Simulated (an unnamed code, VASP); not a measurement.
**Rh in VASP and in the unnamed code**

```
Rh
1.0
     2.67232    0.00000    0.00000
    -1.33616    2.31430    0.00000
     0.00000    0.00000    4.30625
Rh
2
Direct
  0.66667 0.33333 0.75000
  0.33333 0.66667 0.25000
```

Alike in both runs: functional LDA; k mesh 18 × 18 × 10; occupations fermi-dirac, width 0.15 eV; no spin polarisation.

The unnamed code relaxed the structure, and its values are those at the end. VASP's run is a single point on that final structure, the one shown.

|  | VASP | unnamed code |
| --- | --- | --- |
| version | VASP 6.6.1 | unnamed code |
| potentials or method | VASP PAW LDA potentials, release 64 (Rh_pv) | scalar-relativistic, plane waves, PAW |
| plane-wave cutoff (eV) | 520 | 420 |
| valence electrons in the cell | 30 | 34 |

```csv
,VASP,unnamed code,unnamed code less VASP
gap on the k mesh at the Fermi level (eV),none,none,-
pressure (GPa),0.9,0.0,-0.92
```

LDA's correlation is that of Perdew and Zunger in VASP and of Perdew and Wang (1992) in the unnamed code. A gap of «none» marks a metal or a gap that the smearing closes. VASP's potentials hold 30 valence electrons a cell and the unnamed code's 34, so a difference there can come from the potentials and not from the codes.

Time and hardware:

|  | VASP | unnamed code |
| --- | --- | --- |
| wall time | not given | 18 s |
| run on | 1 core | 1 thread |
| processor | Intel Xeon 6975P-C (Granite Rapids) | Intel Xeon 6975P-C (Granite Rapids) |
| launch command | `mpirun -np 1 vasp_std > vasp.out` | `dft run input.yaml --threads 1 --pin off --max-ram 3072MiB --backend cpu --events-out ev --progress --plain --runs-dir out` |

Each run was timed once on a host shared with other jobs, which can slow it. The unnamed code's time covers its whole relaxation, of 6 steps. The unnamed code was a development build.
